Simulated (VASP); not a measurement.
Runs of VASP 6.6.1 on TaN. The structure is that of space group P-6m2 (No. 187), or close to it. The cells are those of the table. 

```tsv
cell	k mesh	smearing	gap on the mesh (eV)	pressure (GPa)
a = 2.905, b = 2.905, c = 2.859 Å, angles 90.0, 90.0, 120.0°, 2 atoms	18 × 18 × 14	gaussian 0.1 eV	none	13.5
a = 2.840, b = 2.840, c = 2.806 Å, angles 90.0, 90.0, 120.0°, 2 atoms	18 × 18 × 14	gaussian 0.1 eV	none	(b)
a = 3.037, b = 3.037, c = 2.967 Å, angles 90.0, 90.0, 120.0°, 2 atoms	18 × 18 × 14	gaussian 0.1 eV	none	-26.8
a = 2.806, b = 2.806, c = 2.779 Å, angles 90.0, 90.0, 120.0°, 2 atoms	18 × 18 × 14	gaussian 0.1 eV	none	(a)
a = 2.997, b = 2.997, c = 2.934 Å, angles 90.0, 90.0, 120.0°, 2 atoms	18 × 18 × 14	gaussian 0.1 eV	none	-17.2
a = 2.936, b = 2.936, c = 2.885 Å, angles 90.0, 90.0, 120.0°, 2 atoms	18 × 18 × 14	gaussian 0.1 eV	none	1.6
a = 2.936, b = 2.936, c = 2.885 Å, angles 90.0, 90.0, 120.0°, 2 atoms	24 × 24 × 20	gaussian 0.15 eV	none	1.6
a = 2.967, b = 2.967, c = 2.910 Å, angles 90.0, 90.0, 120.0°, 2 atoms	18 × 18 × 14	gaussian 0.1 eV	none	-8.5
a = 2.873, b = 2.873, c = 2.833 Å, angles 90.0, 90.0, 120.0°, 2 atoms	18 × 18 × 14	gaussian 0.1 eV	none	27.4
```

Alike in all rows: task single point; level r2SCAN; potentials or basis VASP PAW PBE potentials, release 64 (Ta_pv, N); no spin polarisation; cutoff (eV) 520.

Question: Fill in the values left out.

Answer: (a) 63.0; (b) 43.8.

Caveats: the PAW data sets were made with another functional, which shifts forces and pressure a little; spin-orbit coupling is left out, which moves the levels of the heavy elements; the cell stands under pressure (at least some runs); the cell stands under tension (at least some runs).

A k mesh can miss the band edges, and the runs leave out spin-orbit coupling on Ta.

A gap of «none» marks levels without a gap at the run's occupations.

Time and hardware: 9 timed runs behind this (r2SCAN single point; inputs of 2 atoms) took 3.2 to 5 min of wall time each (median 3.8 min), on one MPI rank of Intel Xeon 6975P-C (Granite Rapids) or Intel Xeon Platinum 8375C (Ice Lake). Launch command: `mpirun -np 1 vasp_std > vasp.out`. The hosts were shared, so the times are rough.
